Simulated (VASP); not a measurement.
# CaS: single point with PBE

The system is CaS.

```
Ca S
1.0
     0.00000    5.68600   -5.68600
     5.68600    5.68600    0.00000
     5.68600    0.00000   -5.68600
Ca S
8 8
Direct
  0.50648 0.00071 0.49322
  0.48820 0.50916 0.50107
  0.00618 0.99892 0.51140
  0.99558 0.49703 0.49391
  0.49715 0.00155 0.99706
  0.49203 0.49849 0.01352
  0.98895 0.00866 0.00299
  0.01090 0.48933 0.00328
  0.24856 0.75503 0.24413
  0.26087 0.24557 0.24385
  0.74757 0.75450 0.23480
  0.75757 0.24568 0.25003
  0.24534 0.75274 0.75912
  0.24415 0.24775 0.74874
  0.76330 0.74783 0.74739
  0.75081 0.24607 0.75136
```

This cell differs from its parent crystal: dynamics (nvt nose hoover) at 200 K, volume x 1.0, from the last frame before.

```json
{
  "Program": "VASP 6.6.1",
  "Task": "single point",
  "Functional": "PBE",
  "Potentials or basis": "VASP PAW PBE potentials, release 64 (Ca_sv, S)",
  "Cutoff": "400 eV",
  "k mesh": "2 × 2 × 2, shifted",
  "Occupations": "fermi-dirac, width 0.02 eV",
  "Spin": "no spin polarisation"
}
```

```
Pressure               : 1.1 GPa
Largest force          : 0.644 eV/Å
Band gap on the k mesh : 2.98 eV
```

Forces on the atoms (eV/Å):
```
Ca   0.082 -0.127 -0.333
Ca  -0.204  0.004 -0.189
Ca  -0.287 -0.220  0.357
Ca   0.344  0.173 -0.100
Ca  -0.334  0.030  0.070
Ca  -0.288  0.575  0.041
Ca  -0.243  0.033 -0.185
Ca   0.066 -0.034  0.476
S    0.159 -0.206 -0.151
S    0.260 -0.208 -0.023
S    0.242 -0.214 -0.461
S    0.376 -0.076  0.054
S   -0.303  0.169 -0.136
S   -0.068  0.298 -0.017
S   -0.062 -0.308  0.259
S    0.260  0.111  0.339
```

Levels at points of the mesh, in eV from the valence-band top:
```csv
k point,band 60,band 61,band 62,band 63,band 64,band 65,band 66,band 67,band 68,band 69
"(0.25, 0.25, 0.25)",-0.61,-0.59,-0.44,0.00,0.00,2.98,3.01,3.03,4.35,4.58
```

Wall time 9.1 min on 1 thread of Intel(R) Xeon(R) Platinum 8259CL CPU @ 2.50GHz (Skylake/Cascade Lake), with other jobs on the host, peak memory 0.49 GiB.

 A k mesh can miss the band edges.
